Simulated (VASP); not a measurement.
# Mg16HO16 (a cell with a defect) in VASP: notebook

Aim: see how the results for Mg16HO16 (a cell with a defect) move with the level of theory and the settings. Levels: PBE, r2SCANh. Tasks: single point.

Program: VASP 6.6.1. These are calculated values, not measurements. Logs are shortened: lines on timing, memory, paths and dates and some standing lists are left out, and cuts for length are marked.

## 1. The cell of the first run

The cell holds a defect, 33 atoms: a = 7.369 Å, b = 7.369 Å, c = 7.369 Å, α = 109.47°, β = 109.47°, γ = 109.47°.

## 2. Single point, PBE, collinear spin

INCAR reads:

```
SYSTEM = Mg16HO16
PREC     = Accurate       ! precision mode
ENCUT    = 520            ! plane-wave cutoff, eV
EDIFF    = 1E-6           ! SCF threshold, eV
ISMEAR   = -1             ! smearing method
SIGMA    = 0.01           ! smearing width, eV
LREAL    = Auto         
LASPH    = .TRUE.         ! aspherical terms in the spheres
NELM     = 200            ! most SCF steps
ALGO     = Normal         ! electronic algorithm
ISIF     = 2              ! what is computed and relaxed
LWAVE    = .FALSE.        ! write WAVECAR
LCHARG   = .TRUE.         ! write CHGCAR
ISPIN    = 2              ! spin polarisation
MAGMOM   = 0 0 0 0 0 0 0 0 0 0 0 0 0 0 0 0 0 0 0 0 0 0 0.11 0 0 0.11 0.11 0 0 0 0 0.11 0.42 ! initial moments
LORBIT   = 11             ! projections on sites
NUPDOWN  = 1.0            ! fixed moment
GGA      = PE             ! functional
LELF     = .TRUE.         ! ELF
LVHAR    = .TRUE.       
NBANDS   = 90             ! bands
GGA_COMPAT= .FALSE.
```

KPOINTS reads:

```
Automatic mesh
0
G
  1 1 1
  0 0 0
```

POSCAR reads:

```
Mg16HO16
1.0
   -4.2543812300      4.2543812300      4.2543812300
    4.2543812300     -4.2543812300      4.2543812300
    4.2543812300      4.2543812300     -4.2543812300
Mg O H
16 16 1
Direct
    0.0015632160      0.0016754350      0.0005395511
   -0.0015282774      0.2488833248      0.7501863315
   -0.0015482843      0.5000822159      0.4989564560
    0.0016345322      0.7504981187      0.2517819519
    0.2488027397     -0.0014664444      0.7501693708
    0.2433934574      0.2434726809      0.4935171178
    0.2488234402      0.5001150965      0.2485850181
    0.2496443506      0.7513183499      0.0013774737
    0.5000428441     -0.0014875480      0.4989993744
    0.5000060268      0.2488640835      0.2485943437
    0.5000425652      0.5001123778      0.0068373457
    0.4999890602      0.7567288178      0.7501882164
    0.7503981066      0.0016666958      0.2517818174
    0.7512143564      0.2497235408      0.0014072979
    0.7567219761      0.5000762472      0.7502001596
    0.7512176401      0.7512626558      0.4998146852
    0.0009831494      0.0010416605      0.5017813563
    0.0009710311      0.2516740734      0.2511274978
   -0.0009470178      0.5000573406      0.0008140314
   -0.0009645673      0.7507045723      0.7501654668
    0.2516233729      0.0010278653      0.2511410913
    0.2493665410      0.2494152243     -0.0014571325
    0.2360801905      0.5000727337      0.7501635592
    0.2493565704      0.7484487297      0.4995193503
    0.5000098292     -0.0008980544      0.0008123610
    0.5000310166      0.2361474480      0.7501846083
    0.4999704989      0.5000339601      0.4862040808
    0.5000091808      0.7507082105      0.2491979860
    0.7506416872     -0.0009196298      0.7501627655
    0.7484030313      0.2494182315      0.4995304549
    0.7506593236      0.5000673637      0.2492124252
    0.7639509616      0.7639975044      0.0141179503
    0.5001022486      0.5000880889      0.7501840510
```

Potentials or basis: VASP PAW PBE potentials, release 64 (Mg, O, H).

Started as:

```bash
$ cat potpaw_PBE.64/Mg/POTCAR potpaw_PBE.64/O/POTCAR potpaw_PBE.64/H/POTCAR > POTCAR
$ mpirun -np 1 vasp_gam > vasp.out
```

OUTCAR:

```text
SYSTEM = Mg16HO16
   PREC = Accurate
   ENCUT = 520
   EDIFF = 1E-6
   ISMEAR = -1
   LREAL = Auto
   LASPH = .TRUE.
   NELM = 200
   ISIF = 2
   ISPIN = 2
   LORBIT = 11
   NUPDOWN = 1.0
   GGA = PE

 ion  position               nearest neighbor table
   1  0.002  0.002  0.001-  32 2.08  22 2.12  29 2.12  20 2.12  18 2.13  21 2.13   6 2.97   2 2.99
                             5 2.99  14 3.00   8 3.00   7 3.00  10 3.00  16 3.01  12 3.02  15 3.02
   2  0.998  0.249  0.750-  23 2.08  29 2.12  22 2.12  17 2.12  19 2.13  30 2.13  15 2.97   1 2.99
                            16 2.99   7 3.00  13 3.00   9 3.00  14 3.00   5 3.01  11 3.02   6 3.02
   3  0.998  0.500  0.499-  23 2.08  31 2.12  24 2.12  18 2.12  20 2.13  30 2.13  15 2.97  14 2.99
                             4 2.99  16 3.00  13 3.00  10 3.00   5 3.00   7 3.01  12 3.02   6 3.02
   4  0.002  0.750  0.252-  32 2.08  24 2.12  19 2.12  31 2.12  21 2.13  17 2.13   6 2.97   7 2.99
                             3 2.99   5 3.00   9 3.00   8 3.00  16 3.00  14 3.01  15 3.02  11 3.02
   5  0.249  0.999  0.750-  26 2.08  20 2.12  22 2.12  17 2.12  25 2.13  24 2.13  12 2.97  16 2.99
                             1 2.99   4 3.00   8 3.00  10 3.00   3 3.00   2 3.01  11 3.02   6 3.02
   6  0.243  0.243  0.494-  33 1.89  18 2.10  21 2.10  17 2.10  27 2.21  23 2.22  26 2.22   4 2.97
                             1 2.97  13 2.97  10 3.02   3 3.02   7 3.02   2 3.02   5 3.02   9 3.02
   7  0.249  0.500  0.249-  27 2.08  19 2.12  24 2.12  18 2.12  28 2.13  22 2.13  11 2.97   4 2.99
                            14 2.99   9 3.00   2 3.00   8 3.00   1 3.00   3 3.01   6 3.02  12 3.02
   8  0.250  0.751  0.001-  23 2.08  21 2.12  25 2.12  28 2.12  20 2.13  19 2.13  15 2.97  10 2.99
                             9 2.99   7 3.00   4 3.00   5 3.00   1 3.00  13 3.01  12 3.02  11 3.02
   9  0.500  0.999  0.499-  26 2.08  28 2.12  30 2.12  21 2.12  29 2.13  24 2.13  12 2.97  13 2.99
[... 16 lines left out ...]
  18  0.001  0.252  0.251-   6 2.10  14 2.12   3 2.12   7 2.12   1 2.13  13 2.13
  19  0.999  0.500  0.001-  15 2.10   7 2.12  14 2.12   4 2.12   2 2.13   8 2.13
  20  0.999  0.751  0.750-  15 2.10   5 2.12  16 2.12   1 2.12   8 2.13   3 2.13
  21  0.252  0.001  0.251-   6 2.10   8 2.12  10 2.12   9 2.12   4 2.13   1 2.13
  22  0.249  0.249  0.999-  11 2.10   1 2.12   5 2.12   2 2.12  10 2.13   7 2.13
[... 8 lines left out ...]
  31  0.751  0.500  0.249-  11 2.10   3 2.12  14 2.12   4 2.12  10 2.13  16 2.13
  32  0.764  0.764  0.014-   4 2.08   1 2.08  13 2.08  11 2.21  15 2.22  12 2.22
  33  0.500  0.500  0.750-  15 1.89   6 1.89  11 1.89  12 1.89

  LATTYP: Found a body centered cubic cell.
 ALAT       =     8.5087624600

  Lattice vectors:

 A1 = (  -4.2543812300,   4.2543812300,   4.2543812300)
 A2 = (   4.2543812300,  -4.2543812300,   4.2543812300)
 A3 = (   4.2543812300,   4.2543812300,  -4.2543812300)

Analysis of symmetry for initial positions (statically):
=====================================================================
 Subroutine PRICEL returns:
 Original cell was already a primitive cell.

 Routine SETGRP: Setting up the symmetry group for a
 body centered cubic supercell.

 Subroutine GETGRP returns: Found  1 space group operations
 (whereof  1 operations were pure point group operations)
 out of a pool of 48 trial point group operations.

The static configuration has the point symmetry C_1 .

Analysis of symmetry for dynamics (positions and initial velocities):
[... 224 lines left out ...]
      3     -13.0417      1.00000
      4     -13.0416      1.00000
      5     -12.9791      1.00000
      6     -12.9750      1.00000
[... 68 lines left out ...]
     75      12.2326      0.00000
     76      12.2327      0.00000
 Fermi energy:         3.2945608237

 spin component 2

 k-point     1 :       0.0000    0.0000    0.0000
  band No.  band energies     occupation
      1     -14.1002      1.00000
      2     -12.9714      1.00000
      3     -12.9714      1.00000
      4     -12.9669      1.00000
      5     -12.9668      1.00000
      6     -12.9667      1.00000
[... 68 lines left out ...]
     75      12.2418      0.00000
     76      12.2419      0.00000
 [bands above 76 left out]

------------------------ aborting loop because EDIFF is reached ----------------------------------------

  FORCE on cell =-STRESS in cart. coord.  units (eV):
  Direction    XX          YY          ZZ          XY          YZ          ZX
  --------------------------------------------------------------------------------------
  -------------------------------------------------------------------------------------
  Total        3.3512648      3.3554521      3.3465826     -0.0001333      0.0013486     -0.0001336
  in kB       17.4321168     17.4538977     17.4077614     -0.0006933      0.0070148     -0.0006950
  external PRESSURE =      17.4312586 kB  Pullay stress =       0.0000000 kB

 VOLUME and BASIS-vectors are now :
 -----------------------------------------------------------------------------
  energy-cutoff  :      520.00
  volume of cell :      308.01
      direct lattice vectors                 reciprocal lattice vectors
    -4.254381230  4.254381230  4.254381230     0.000000000  0.117525904  0.117525904
     4.254381230 -4.254381230  4.254381230     0.117525904  0.000000000  0.117525904
     4.254381230  4.254381230 -4.254381230     0.117525904  0.117525904  0.000000000

 POSITION                                       TOTAL-FORCE (eV/Angst)
 -----------------------------------------------------------------------------------
      0.00277      0.00182      0.01148        -0.001609      0.001261     -0.001965
      0.00254      6.38061      2.11515        -0.000112     -0.000956      0.000337
      0.00250      4.24300      4.25258         0.000157      0.001527     -0.000915
      4.25713     -2.11477      2.12868        -0.001165     -0.001877     -0.001934
      6.38115      0.00187      2.11514        -0.001313      0.001218      0.000750
      2.09995      2.09927     -0.02830         0.003762      0.004750      0.002663
[... 25 lines left out ...]
      0.06026      0.05987      6.44041        -0.001516     -0.003063     -0.002389
      3.19151      3.19163      1.06362         0.000612     -0.000667     -0.000270
 -----------------------------------------------------------------------------------
    total drift:                               -0.000610     -0.000645      0.000232

  FREE ENERGIE OF THE ION-ELECTRON SYSTEM (eV)
  ---------------------------------------------------
  free  energy   TOTEN  =      -189.7755470753 eV

  energy  without entropy=     -189.7755470753  energy(sigma->0) =     -189.77554708

 total charge

# of ion       s       p       d       tot
------------------------------------------
    1        0.142   0.175   0.077   0.394
    2        0.142   0.175   0.077   0.394
    3        0.142   0.175   0.077   0.394
    4        0.142   0.175   0.077   0.394
    5        0.142   0.175   0.077   0.394
    6        0.139   0.170   0.074   0.383
[... 25 lines left out ...]
   32        1.550   3.521   0.000   5.072
   33        0.526   0.016   0.000   0.542
--------------------------------------------------
tot         27.448  59.537   1.218  88.203

 magnetization (x)

# of ion       s       p       d       tot
------------------------------------------
    1        0.002   0.000   0.000   0.003
    2        0.002   0.000   0.000   0.003
    3        0.002   0.000   0.000   0.003
    4        0.002   0.000   0.000   0.003
    5        0.002   0.000   0.000   0.003
    6        0.001   0.000   0.002   0.003
[... 25 lines left out ...]
   32        0.012   0.086   0.000   0.098
   33        0.251   0.001   0.000   0.252
--------------------------------------------------
tot          0.348   0.350   0.012   0.710
```

OSZICAR:

```text
N       E                     dE             d eps       ncg     rms          rms(c)
DAV:   1     0.127713752970E+04    0.12771E+04   -0.71489E+04   376   0.140E+03
DAV:   2    -0.616229284225E+02   -0.13388E+04   -0.12467E+04   544   0.323E+02
DAV:   3    -0.211779644208E+03   -0.15016E+03   -0.14835E+03   416   0.113E+02
DAV:   4    -0.214563164398E+03   -0.27835E+01   -0.27779E+01   448   0.162E+01
DAV:   5    -0.214583863223E+03   -0.20699E-01   -0.20692E-01   432   0.154E+00    0.288E+01
DAV:   6    -0.189935228037E+03    0.24649E+02   -0.10803E+02   424   0.321E+01    0.902E+00
DAV:   7    -0.189887676703E+03    0.47551E-01   -0.19382E+00   400   0.488E+00    0.559E+00
DAV:   8    -0.189777328928E+03    0.11035E+00   -0.64951E-01   400   0.396E+00    0.115E+00
DAV:   9    -0.189775193606E+03    0.21353E-02   -0.48414E-02   448   0.808E-01    0.475E-01
DAV:  10    -0.189774206020E+03    0.98759E-03   -0.88359E-03   424   0.306E-01    0.239E-01
DAV:  11    -0.189775441198E+03   -0.12352E-02   -0.28962E-03   416   0.169E-01    0.694E-02
DAV:  12    -0.189775545729E+03   -0.10453E-03   -0.20700E-04   424   0.488E-02    0.393E-02
DAV:  13    -0.189775548353E+03   -0.26238E-05   -0.57446E-05   416   0.316E-02    0.164E-02
DAV:  14    -0.189775546172E+03    0.21814E-05   -0.20061E-05   424   0.150E-02    0.425E-03
DAV:  15    -0.189775547075E+03   -0.90343E-06   -0.25235E-06   288   0.611E-03
   1 F= -.18977555E+03 E0= -.18977555E+03  d E =-.884139E-11  mag=     1.0000
```

stdout:

```text
POSCAR found type information on POSCAR MgO H
 POSCAR found :  3 types and      33 ions
 scaLAPACK will be used
 LDA part: xc-table for (Slater+PW92), standard interpolation
 POSCAR, INCAR and KPOINTS ok, starting setup
 FFT: planning ... GRIDC
 FFT: planning ... GRID_SOFT
 FFT: planning ... GRID
 WAVECAR not read
 entering main loop
```

Run time: 3.1 min. Hardware: 1 thread of Intel Xeon 8481C, shared host; peak memory 0.54 GiB.

What came out:

* Free energy: -189.7755 eV
* Pressure: 1.7 GPa
* Largest force: 0.010 eV/Å
* Net moment: 1.00 μB per cell
* Site moments: Mg +0.00; O +0.00, +0.10 (each value once); H +0.25 μB
* Valence electrons inside the program's atomic spheres: Mg 0.39, 0.38 (each value once); O 5.09, 5.07 (each value once); H 0.54

Forces on the atoms (eV/Å):
```
Mg  -0.002  0.001 -0.002
Mg   0.000 -0.001  0.000
Mg   0.000  0.002 -0.001
Mg  -0.001 -0.002 -0.002
Mg  -0.001  0.001  0.001
Mg   0.004  0.005  0.003
Mg  -0.001  0.002 -0.002
Mg  -0.002  0.001 -0.001
Mg   0.001 -0.001  0.000
Mg   0.001  0.000  0.000
Mg  -0.005 -0.004  0.003
Mg  -0.006  0.005 -0.004
Mg  -0.002  0.000  0.000
Mg  -0.002 -0.001  0.000
Mg   0.004 -0.006 -0.005
Mg   0.000 -0.001 -0.001
O   -0.003 -0.003 -0.007
O   -0.004 -0.007 -0.003
O   -0.003  0.007  0.005
O   -0.004  0.004  0.007
O   -0.006 -0.004 -0.002
O    0.005  0.004 -0.006
O   -0.002  0.004  0.004
O    0.005 -0.007  0.005
O    0.008 -0.004  0.003
O    0.004 -0.003  0.003
O    0.004  0.004 -0.002
O    0.008  0.004 -0.003
O    0.004 -0.004  0.008
O   -0.007  0.003  0.004
O    0.004  0.006 -0.003
O   -0.002 -0.003 -0.002
H    0.001 -0.001  0.000
```

Caveat: the k points lie up to 1.04 Å⁻¹ apart, too coarse for converged energies, forces and pressures; the total moment is fixed, so each spin has its own Fermi level and the state may be an excited one.

## 3. Single point, r2SCANh

POSCAR reads:

```
Mg16HO16
1.0
   -4.2543812300      4.2543812300      4.2543812300
    4.2543812300     -4.2543812300      4.2543812300
    4.2543812300      4.2543812300     -4.2543812300
Mg O H
16 16 1
Direct
   -0.0050772400     -0.0043247500     -0.0051544300
    0.0001913300      0.2547711700      0.7496449700
    0.0036607000      0.4999823800      0.4991916200
    0.0002010500      0.7504569400      0.2539119700
    0.2540422500      0.0008339300      0.7496423900
    0.2455439600      0.2462037600      0.4958592500
    0.2455439100      0.4966547300      0.2453984100
    0.2540385200      0.7504317600      0.0000508600
    0.4993483800      0.0043418200      0.4992372900
    0.4959788000      0.2462034200      0.2453981000
    0.4993292600      0.4999879400      0.0034903800
    0.5047658100      0.7504953500      0.7496875300
    0.7497731100      0.0008636900      0.2539358000
    0.7497507100      0.2547704200      0.0000497400
    0.7498213700      0.5054985900      0.7496352800
    0.7498051800      0.7504775300      0.5045951700
    0.0018872900      0.0025715300      0.5058633600
   -0.0064076900      0.2463653900      0.2455592100
    0.0018995300      0.5067191000      0.0017734100
    0.0338056100      0.7503206400      0.7495628800
    0.2456662700     -0.0057486600      0.2455318900
    0.2456412300      0.2463391900     -0.0065553500
    0.2538951600      0.4982965800      0.7496386100
    0.2538720100      0.7504452200      0.4974922600
    0.5059827300      0.0025561300      0.0017436900
    0.4976232600      0.2545319400      0.7496291600
    0.4658532800      0.4664960600      0.4656962400
    0.4976451200      0.7504342300      0.2537362200
    0.7497486300      0.0345927100      0.7496241200
    0.7497562800      0.2545293800      0.4974717300
    0.7497554200      0.4982982100      0.2537189400
    0.7497321500      0.7504184100      0.0336979300
    0.7499581500      0.7507296600      0.7497849500
```

INCAR.step1 reads:

```
SYSTEM = Mg16HO16
ALGO = Normal ; EDIFF = 1E-5
ENCUT = 580 ; GGA = PE
GGA_COMPAT = .False. ; ISIF = 2
ISMEAR = -1 ; LASPH = .True.
LREAL = Auto ; LWAVE = .True.
NBANDS = 86 ; NELECT = 130.0
NELM = 120 ; PREC = Accurate
SIGMA = 0.01
```

INCAR.step2 reads:

```
SYSTEM = Mg16HO16
AEXX = 0.1 ; ALGO = Normal
EDIFF = 1E-6 ; ENCUT = 580
GGA_COMPAT = .False. ; ISIF = 2
ISMEAR = -1 ; ISTART = 1
LASPH = .True. ; LCHARG = .True.
LELF = .True. ; LHFCALC = .True.
LMIXTAU = .True. ; LREAL = Auto
LVHAR = .True. ; LWAVE = .False.
METAGGA = R2SCAN ; NBANDS = 86
NELECT = 130.0 ; NELM = 120
PREC = Accurate ; PRECFOCK = Fast
SIGMA = 0.01
```

KPOINTS reads:

```
k-points
0
Gamma
  1 1 1
  0 0 0
```

Potentials or basis: VASP PAW PBE potentials, release 64 (Mg, O, H).

Started as:

```bash
$ cat potpaw_PBE.64/Mg/POTCAR potpaw_PBE.64/O/POTCAR potpaw_PBE.64/H/POTCAR > POTCAR
$ cp INCAR.step1 INCAR
$ mpirun -np 1 vasp_gam > vasp.out
$ cp INCAR.step2 INCAR
$ mpirun -np 1 vasp_gam > vasp.out
```

It took 6.5 min on 1 thread of Intel Xeon (Emerald Rapids), shared host; peak memory 0.62 GiB.

It converged, with:

| Item | Value |
| --- | --- |
| Free energy | -264.6339 eV |
| Largest force | 0.267 eV/Å |

Forces in eV/Å, atoms in the order of the input:
```
Mg  -0.084 -0.083 -0.084
Mg   0.003 -0.003 -0.073
Mg   0.073  0.001  0.004
Mg   0.004 -0.071 -0.005
Mg  -0.005  0.002 -0.070
Mg  -0.006 -0.005  0.072
Mg  -0.003  0.070 -0.003
Mg  -0.005 -0.069  0.003
Mg   0.004  0.069  0.004
Mg   0.072 -0.005 -0.004
Mg   0.004  0.004  0.073
Mg  -0.082  0.083  0.082
Mg  -0.071  0.002 -0.005
Mg  -0.073 -0.003  0.003
Mg   0.085 -0.085  0.084
Mg   0.081  0.083 -0.082
O   -0.002 -0.001  0.041
O    0.042  0.002  0.002
O   -0.003  0.042 -0.002
O   -0.151  0.154  0.154
O    0.002  0.042  0.002
O    0.001  0.004  0.043
O    0.002 -0.003 -0.042
O    0.002 -0.041 -0.003
O    0.042 -0.002 -0.001
O   -0.001  0.002 -0.041
O   -0.154 -0.152 -0.156
O   -0.001 -0.042  0.001
O    0.155 -0.153  0.154
O   -0.041  0.004 -0.001
O   -0.042 -0.002  0.002
O    0.151  0.154 -0.152
H   -0.002  0.001 -0.003
```

Levels at points of the mesh, in eV from the Fermi level:
| k point | band 63 | band 64 | band 65 | band 66 | band 67 | band 68 |
| --- | --- | --- | --- | --- | --- | --- |
| (0.00, 0.00, 0.00) | -2.80 | -2.80 | -0.31 | 3.77 | 7.67 | 7.67 |

Caveat: the k points lie up to 1.04 Å⁻¹ apart, too coarse for converged energies, forces and pressures; the cell carries a net charge on a neutralising background, which shifts energy and pressure; the cell is charged against a uniform background, so pressure and absolute levels hang on convention; the PAW data sets were made with another functional, which shifts forces and pressure a little.
